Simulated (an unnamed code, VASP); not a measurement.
# One calculation of SrO, two programs

```
Sr O
1.0
     0.00000    2.56500    2.56500
     2.56500    0.00000    2.56500
     2.56500    2.56500    0.00000
Sr O
1 1
Cartesian
  0.0000 0.0000 0.0000
  2.5650 2.5650 2.5650
```

Alike in both runs: task single point; functional PBE; k mesh 6 × 6 × 6; occupations gaussian, width 0.1 eV; no spin polarisation.

```csv
,VASP,unnamed code
version,VASP 6.6.1,unnamed code
potentials or method,"VASP PAW PBE potentials, release 64 (Sr_sv, O)","scalar-relativistic, plane waves, PAW"
plane-wave cutoff (eV),600,420
valence electrons in the cell,16,16
```

The unnamed code gave:

* gap on the k mesh at the Fermi level (eV): 3.31
* least direct gap on the mesh (eV): 3.38
* pressure (GPa): 3.5

Q: What did VASP give for the same quantities?

A: gap on the k mesh at the Fermi level (eV): 3.26; least direct gap on the mesh (eV): 3.34; pressure (GPa): 4.0.

Run times:

|  | VASP | unnamed code |
| --- | --- | --- |
| wall time | not given | 0.22 s |
| run on | 1 core | 4 threads |
| processor | Intel Xeon 8259CL | Intel Xeon 6975P-C (Granite Rapids) |
| launch command | `mpirun -np 1 vasp_std > vasp.out` | `dft run input.yaml --threads 4 --pin off --max-ram 10240MiB --backend cpu --events-out ev --progress --plain --runs-dir out` |

Each time is that of a single run on a shared host, so it is rough. A run may also have computed things that aren't shown. The unnamed code was a development build.
